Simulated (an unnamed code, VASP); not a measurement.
Two plane-wave programs on Si3C4

The input INCAR:

```
PREC = Accurate
ENCUT = 600
EDIFF = 1E-6
ISMEAR = 0
SIGMA = 0.2
LREAL = False
LASPH = True
NELM = 100
ALGO = Normal
ISIF = 3
LWAVE = False
LCHARG = False
GGA = PE
IBRION = 2
NSW = 36
EDIFFG = -0.08
```

KPOINTS

```
regular mesh
0
Gamma
  5 5 4
```

File POSCAR:

```
Si3C4
1.0
    5.2856807000     -1.5923955500      0.0000000000
    5.2856807000      1.5923955500      0.0000000000
   -2.6957225300      0.0000000000      4.6715907800
Si C
3 4
Direct
    0.0000000000      0.0000000000      0.0000000000
    0.7405445600      0.7405445600      0.7217617600
    0.2594554400      0.2594554400      0.2782382400
    0.8793405300      0.8793405300      0.5435662300
    0.1206594700      0.1206594700      0.4564337700
    0.3650473400      0.3650473400      0.0237494300
    0.6349526600      0.6349526600      0.9762505700
```

Input for the unnamed code:

```yaml
crystal:
  lattice:
    - [5.2856807, -1.59239555, 0.0]
    - [5.2856807, 1.59239555, 0.0]
    - [-2.69572253, 0.0, 4.67159078]
  atoms:
    - { symbol: Si, position: [0.0, 0.0, 0.0] }
    - { symbol: Si, position: [0.74054456, 0.74054456, 0.72176176] }
    - { symbol: Si, position: [0.25945544, 0.25945544, 0.27823824] }
    - { symbol: C, position: [0.87934053, 0.87934053, 0.54356623] }
    - { symbol: C, position: [0.12065947, 0.12065947, 0.45643377] }
    - { symbol: C, position: [0.36504734, 0.36504734, 0.02374943] }
    - { symbol: C, position: [0.63495266, 0.63495266, 0.97625057] }
basis:
  ecutwfc: 420
kpoints:
  mp_grid: { grid: [5, 5, 4] }
hamiltonian:
  xc: pbe
scf:
  occupations: { method: gaussian, width: 0.2 }
  lower_state_search: "off"
output:
  forces: true
  stress: true
  eigenvalues: true
relax:
  adjacent_minimum: "off"
  f_tol: 0.08
  max_steps: 16
  cell: { stress_tol: 0.8 }
```

Change from the starting cell: species swapped into the Ni3Se4 type (C2/m, No. 12).

Alike in both runs: task relaxation of cell and atoms; functional PBE; k mesh 5 × 5 × 4; occupations gaussian, width 0.2 eV; no spin polarisation.

```csv
,VASP,unnamed code
version,VASP 6.6.1,unnamed code
potentials or method,"VASP PAW PBE potentials, release 64 (Si, C), cutoff 600 eV","scalar-relativistic, plane waves, PAW"
valence electrons in the cell,28,28
```

|  | VASP | unnamed code | unnamed code less VASP |
| --- | --- | --- | --- |
| gap on the k mesh at the Fermi level, each at its own relaxed structure (eV) | none | none | - |
| relaxed volume (Å³/atom) | 9.47 | 9.57 | +0.098 |
| relaxed cell length with the largest relative difference (Å) | 5.194 | 5.186 | -0.0079 |

A gap of «none» marks a metal or a gap that the smearing closes.

The k mesh is coarse, so the values compare programs but aren't converged. Noted on VASP's run: the volume moved by over 15 %.

How long it took:

|  | unnamed code | VASP |
| --- | --- | --- |
| wall time | 35 s | not given |
| run on | 1 thread | 1 core |
| processor | Intel Xeon Platinum 8259CL (Skylake/Cascade Lake) | Intel Xeon Platinum 8375C (Ice Lake) |
| launch command | `dft run input.yaml --threads 1 --pin off --max-ram 2560MiB --backend cpu --events-out ev --progress --plain --runs-dir out` | `mpirun -np 1 vasp_std > vasp.out` |

Each time is that of a single run on a shared host, so it is rough. The unnamed code's time covers its whole relaxation, of 8 steps. The unnamed code was a development build. These times show the scale of the cost.
